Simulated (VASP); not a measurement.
Input of a VASP 6.6.1 run:

The input INCAR:

```
PREC     = Accurate       # precision mode
ENCUT    = 520            # plane-wave cutoff, eV
EDIFF    = 1E-7           # SCF threshold, eV
ISMEAR   = -1             # smearing method
SIGMA    = 0.05           # smearing width, eV
LREAL    = False          # projectors in reciprocal space
LASPH    = True           # aspherical terms in the spheres
NELM     = 80             # most SCF steps
ALGO     = Normal         # electronic algorithm
ISIF     = 2              # what is computed and relaxed
LWAVE    = False          # write WAVECAR
LCHARG   = True           # write CHGCAR
GGA      = PE             # functional
LELF     = True           # ELF
LVHAR    = True         
NBANDS   = 16             # bands
```

KPOINTS

```
Automatic mesh
0
Gamma
  8 8 8
```

Contents of POSCAR:

```
GaP
1.0
    0.0000000000      2.7252500000      2.7252500000
    2.7252500000      0.0000000000      2.7252500000
    2.7252500000      2.7252500000      0.0000000000
Ga P
1 1
Direct
   -0.0013860000     -0.0157230000      0.0174070000
    0.7476240000      0.7471280000      0.7528140000
```

Potentials or basis: VASP PAW PBE potentials, release 64 (Ga_d, P).

Launch:

```sh
$ cat potpaw_PBE.64/Ga_d/POTCAR potpaw_PBE.64/P/POTCAR > POTCAR
$ mpirun -np 1 vasp_std > vasp.out
```

**Question.** What does it give for the largest force?

**Answer.** 0.550 eV/Å.

**Question.** Predict the pressure.

**Answer.** 2.6 GPa.

Forces in eV/Å, atoms in the order of the input:
```
Ga  -0.090 -0.430  0.331
P    0.090  0.430 -0.331
```

Caveat: the cell differs from its parent crystal (atoms moved at random).

The PBE single point behind this (2 atoms in its input) took 5.4 min (wall time) on one MPI rank of Intel Xeon 8259CL. The host was shared with other jobs.
